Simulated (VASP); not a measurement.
# N2 in VASP: single point with LDA

Aim: the single point of N2 with LDA.

All numbers are computed with VASP 6.6.1; they aren't measurements. Logs are shortened: lines on timing, memory, paths and dates and some standing lists are left out, and cuts for length are marked.

**1. The cell of the first run**

The cell holds a molecule in a box, 2 atoms: a = 12.000 Å, b = 12.200 Å, c = 12.400 Å, α = 90.00°, β = 90.00°, γ = 90.00°.

**2. Single point, LDA**

POSCAR reads:

```
N
1.0
   12.0000000000      0.0000000000      0.0000000000
    0.0000000000     12.2000000000      0.0000000000
    0.0000000000      0.0000000000     12.4000000000
N
2
Direct
    0.5000000000      0.5000000000      0.4559228485
    0.5000000000      0.5000000000      0.5440771515
```

INCAR.step1 reads:

```
SYSTEM = N
  ALGO = Normal
  EDIFF = 1E-6
  ENCUT = 520
  GGA = CA
  GGA_COMPAT = .FALSE.
  ISIF = 2
  ISMEAR = 0
  LASPH = .TRUE.
  LCHARG = .TRUE.
  LORBIT = 11
  LREAL = .FALSE.
  LWAVE = .FALSE.
  NBANDS = 12
  NEDOS = 2001
  NELM = 120
  NELMDL = -8
  PREC = Accurate
  SIGMA = 0.01
```

INCAR.step2 reads:

```
SYSTEM = N
  ALGO = Normal
  EDIFF = 1E-6
  ENCUT = 520
  GGA = CA
  GGA_COMPAT = .FALSE.
  ICHARG = 11
  ISIF = 2
  ISMEAR = 0
  LASPH = .TRUE.
  LCHARG = .FALSE.
  LORBIT = 11
  LREAL = .FALSE.
  LWAVE = .FALSE.
  NEDOS = 2001
  NELM = 120
  NELMDL = -8
  PREC = Accurate
  SIGMA = 0.01
```

KPOINTS reads:

```
k-points
0
G
  1 1 1
  0 0 0
```

Potentials or basis: VASP PAW LDA potentials, release 64 (N).

The run is started by

```console
> cat potpaw_LDA.64/N/POTCAR > POTCAR
> cp INCAR.step1 INCAR
> mpirun -np 1 vasp_std > vasp.out
> cp INCAR.step2 INCAR
> mpirun -np 1 vasp_std > vasp.out
```

OUTCAR:

```text
SYSTEM = N
   EDIFF = 1E-6
   ENCUT = 520
   GGA = CA
   ICHARG = 11
   ISIF = 2
   ISMEAR = 0
   LASPH = .TRUE.
   LORBIT = 11
   LREAL = .FALSE.
   NELM = 120
   NELMDL = -8
   PREC = Accurate

 ion  position               nearest neighbor table
   1  0.500  0.500  0.456-   2 1.09
   2  0.500  0.500  0.544-   1 1.09

  LATTYP: Found a simple orthorhombic cell.
 ALAT       =    12.0000000000
 B/A-ratio  =     1.0166666667
 C/A-ratio  =     1.0333333333

  Lattice vectors:

 A1 = (  12.0000000000,   0.0000000000,   0.0000000000)
 A2 = (   0.0000000000,  12.2000000000,   0.0000000000)
 A3 = (   0.0000000000,   0.0000000000,  12.4000000000)

Analysis of symmetry for initial positions (statically):
=====================================================================
 Subroutine PRICEL returns:
 Original cell was already a primitive cell.

 Routine SETGRP: Setting up the symmetry group for a
 simple orthorhombic supercell.

 Subroutine GETGRP returns: Found  8 space group operations
 (whereof  8 operations were pure point group operations)
 out of a pool of  8 trial point group operations.

The static configuration has the point symmetry D_2h.

Analysis of symmetry for dynamics (positions and initial velocities):
=====================================================================
 Subroutine PRICEL returns:
 Original cell was already a primitive cell.

 Routine SETGRP: Setting up the symmetry group for a
 simple orthorhombic supercell.

 Subroutine GETGRP returns: Found  8 space group operations
 (whereof  8 operations were pure point group operations)
 out of a pool of  8 trial point group operations.

The dynamic configuration has the point symmetry D_2h.

 Subroutine INISYM returns: Found  8 space group operations
 (whereof  8 operations are pure point group operations),
 and found     1 'primitive' translations

----------------------------------------------------------------------------------------

                                     Primitive cell

  volume of cell :    1815.3600

  direct lattice vectors                    reciprocal lattice vectors
    12.000000000  0.000000000  0.000000000     0.083333333  0.000000000  0.000000000
     0.000000000 12.200000000  0.000000000     0.000000000  0.081967213  0.000000000
     0.000000000  0.000000000 12.400000000     0.000000000  0.000000000  0.080645161

  length of vectors
    12.000000000 12.200000000 12.400000000     0.083333333  0.081967213  0.080645161

  position of ions in fractional coordinates (direct lattice)
     0.500000000  0.500000000  0.455922849
     0.500000000  0.500000000  0.544077151

  ion indices of the primitive-cell ions
   primitive index   ion index
                 1           1
                 2           2

----------------------------------------------------------------------------------------

 KPOINTS: k-points

Automatic generation of k-mesh.
 Grid dimensions read from file:
 generate k-points for:    1    1    1

 Generating k-lattice:

  Cartesian coordinates                     Fractional coordinates (reciprocal lattice)
     0.083333333  0.000000000  0.000000000     1.000000000  0.000000000  0.000000000
     0.000000000  0.081967213  0.000000000     0.000000000  1.000000000  0.000000000
     0.000000000  0.000000000  0.080645161     0.000000000  0.000000000  1.000000000

  Length of vectors
     0.083333333  0.081967213  0.080645161

  Shift w.r.t. Gamma in fractional coordinates (k-lattice)
     0.000000000  0.000000000  0.000000000

 Subroutine IBZKPT returns following result:
 ===========================================

 Found      1 irreducible k-points:

 Following reciprocal coordinates:
            Coordinates               Weight
  0.000000  0.000000  0.000000      1.000000
   k-points           NKPTS =      1   k-points in BZ     NKDIM =      1   number of bands    NBANDS=      9
   number of dos      NEDOS =   2001   number of ions     NIONS =      2
   total plane-waves  NPLWV = 829440
   dimension x,y,z NGX =    90 NGY =   96 NGZ =   96
   dimension x,y,z NGXF=   180 NGYF=  192 NGZF=  192
   ions per type =               2
   NGX,Y,Z   is equivalent  to a cutoff of  12.47, 13.08, 12.87 a.u.
   NGXF,Y,Z  is equivalent  to a cutoff of  24.94, 26.16, 25.74 a.u.
 SYSTEM =  N
   PREC   = accura    normal or accurate (medium, high low for compatibility)
   ISTART =      0    job   : 0-new  1-cont  2-samecut
   ICHARG =     11    charge: 1-file 2-atom 10-const
   ISPIN  =      1    spin polarized calculation?
   LNONCOLLINEAR =      F non collinear calculations
   LSORBIT =      F    spin-orbit coupling
   LASPH  =      T    aspherical Exc in radial PAW
   ENCUT  =  520.0 eV  38.22 Ry    6.18 a.u.  22.31 22.68 23.06*2*pi/ulx,y,z
   NELM   =    120;   NELMIN=  2; NELMDL= -8     # of ELM steps
   EDIFF  = 0.1E-05   stopping-criterion for ELM
   LREAL  =      F    real-space projection
   EDIFFG = 0.1E-04   stopping-criterion for IOM
   NSW    =      0    number of steps for IOM
   IBRION =     -1    ionic relax: 0-MD 1-quasi-New 2-CG
   NFREE  =      0    steps in history (QN), initial steepest desc. (CG)
   ISIF   =      2    stress and relaxation
   ISYM   =      2    0-nonsym 1-usesym 2-fastsym
   POTIM  = 0.5000    time-step for ionic-motion
   TEBEG  =    0.0;   TEEND  =   0.0 temperature during run
   PSTRESS=    0.0 pullay stress
   NELECT =      10.0000    total number of electrons
   NUPDOWN=      -1.0000    fix difference up-down
   EMIN   =  10.00;   EMAX   =-10.00  energy-range for DOS
   EFERMI =   0.00;   METHOD = LEGACY
   ISMEAR =     0;   SIGMA  =   0.01  broadening in eV -4-tet -1-fermi 0-gaus
   EFERMI_NEDOS =   21; number of points for ismear=-14 and -15
   IALGO  =     38    algorithm
   IMIX   =      4    mixing-type and parameters
     AMIX     =   0.40;   BMIX     =  1.00
     AMIX_MAG =   1.60;   BMIX_MAG =  1.00
  volume/ion in A,a.u.               =     907.68      6125.33
  Fermi-wavevector in a.u.,A,eV,Ry     =   0.289126  0.546369  1.137364  0.083594
  Thomas-Fermi vector in A             =   1.146562
   LORBIT       =     11    0 simple, 1 ext, 2 COOP (PROOUT), +10 PAW based schemes
   GGA     = CA    functional components
   LHFCALC =     F    Hartree Fock is set to
   AEXX    =    0.0000 exact exchange contribution
   IVDW    =     0    specifies the selected vdW correction
   LEPSILON=     F    determine dielectric tensor
   LRPA    =     F    only Hartree local field effects (RPA)
 non-spin polarized calculation
 Gauss-broadening in eV      SIGMA  =   0.01
  energy-cutoff  :      520.00
  volume of cell :     1815.36
 maximum number of plane-waves:     48907
 NGX is ok and might be reduce to    90

 number of electron      10.0000003 magnetization

 Free energy of the ion-electron system (eV)
  ---------------------------------------------------
  ext. energy  EPLUGINS =         0.00000000
  ---------------------------------------------------
  free energy    TOTEN  =       -17.48240937 eV

  energy without entropy =      -17.48240937  energy(sigma->0) =      -17.48240937

 E-fermi : -10.2479     XC(G=0):  -0.3327

 val. band max:      -10.2941625401   @ k =   0.0000   0.0000   0.0000
 cond. band min:      -2.0854749987   @ k =   0.0000   0.0000   0.0000
 fundamental gap:      8.2086875414
 Fermi energy:       -10.2479084250

 k-point     1 :       0.0000    0.0000    0.0000
  band No.  band energies     occupation
      1     -28.4410      2.00000
      2     -13.2742      2.00000
      3     -11.8859      2.00000
      4     -11.8859      2.00000
      5     -10.2942      2.00000
      6      -2.0855      0.00000
      7      -2.0854      0.00000
      8      -0.1181      0.00000
      9       0.8004      0.00000

------------------------ aborting loop because EDIFF is reached ----------------------------------------

  FORCE on cell =-STRESS in cart. coord.  units (eV):
  Direction    XX          YY          ZZ          XY          YZ          ZX
  --------------------------------------------------------------------------------------
  -------------------------------------------------------------------------------------
  Total       -0.0366970     -0.0361104      1.6704263     -0.0000000      0.0000000      0.0000000
  in kB       -0.0323876     -0.0318699      1.4742636     -0.0000000      0.0000000      0.0000000
  external PRESSURE =       0.4700020 kB  Pullay stress =       0.0000000 kB

 VOLUME and BASIS-vectors are now :
 -----------------------------------------------------------------------------
  energy-cutoff  :      520.00
  volume of cell :     1815.36
      direct lattice vectors                 reciprocal lattice vectors
    12.000000000  0.000000000  0.000000000     0.083333333  0.000000000  0.000000000
     0.000000000 12.200000000  0.000000000     0.000000000  0.081967213  0.000000000
     0.000000000  0.000000000 12.400000000     0.000000000  0.000000000  0.080645161

 POSITION                                       TOTAL-FORCE (eV/Angst)
 -----------------------------------------------------------------------------------
      6.00000      6.10000      5.65344         0.000000      0.000000     -1.556346
      6.00000      6.10000      6.74656         0.000000      0.000000      1.556346
 -----------------------------------------------------------------------------------
    total drift:                                0.000000     -0.000000      0.000000

  FREE ENERGIE OF THE ION-ELECTRON SYSTEM (eV)
  ---------------------------------------------------
  free  energy   TOTEN  =       -17.4824093735 eV

  energy  without entropy=      -17.4824093735  energy(sigma->0) =      -17.48240937

 total charge

# of ion       s       p       d       tot
------------------------------------------
    1        1.366   2.498   0.000   3.864
    2        1.366   2.498   0.000   3.864
--------------------------------------------------
tot          2.732   4.997   0.000   7.729
```

Wall time 89 s (1 thread of Intel Xeon 8481C, shared host); peak memory 0.84 GiB.

Results:

```
Valence electrons inside the program's atomic spheres : N 3.86
```

Caveat: the standard files for N, O and F lose accuracy on very short bonds.
